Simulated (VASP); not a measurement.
Runs of VASP 6.6.1 on SiRu. The structure is that of space group Pm-3m (No. 221), or close to it. The cells are those of the table. 

```tsv
level	spin	cell	k mesh	cutoff (eV)	smearing	gap on the mesh (eV)	pressure (GPa)
r2SCAN	off	a = 2.937 Å, 2 atoms	18 × 18 × 18	550	gaussian 0.1 eV	none	(a)
PBE	collinear, ferromagnetic start	a = 2.940 Å, 2 atoms	6 × 6 × 6	500	gaussian 0.1 eV	none	-0.7
PBE	off	a = 2.937 Å, 2 atoms	20 × 20 × 20	500	fermi-dirac 0.15 eV	none	0.0
PBE	off	a = 2.937 Å, 2 atoms	18 × 18 × 18	500	gaussian 0.1 eV	none	0.0
PBE+D3(BJ)	off	a = 2.937 Å, 2 atoms	20 × 20 × 20	500	fermi-dirac 0.15 eV	none	-7.6
```

Alike in all rows: task single point; potentials or basis VASP PAW PBE potentials, release 64 (Si, Ru_pv).

Task: Fill in the values left out.

Result: (a) -5.4.

Caveats: the cell stands under tension (at least some runs); the PAW data sets were made with another functional, which shifts forces and pressure a little (at least some runs); an empty level that is flat over the whole mesh marks a ghost state of the potentials, not a band (at least some runs).

A k mesh can miss the band edges, and the runs leave out spin-orbit coupling on Ru.

A gap of «none» marks levels without a gap at the run's occupations.

Wall-clock times with 2 atoms in the input: PBE single point (3 runs), 23 to 97 s each; PBE+D3(BJ) single point, 97 s; r2SCAN single point, 4.6 min. They ran on one MPI rank of Intel Xeon 8259CL. Launch command: `mpirun -np 1 vasp_std > vasp.out`. This isn't a like-for-like benchmark. The machines were shared with other jobs, which can slow a run.
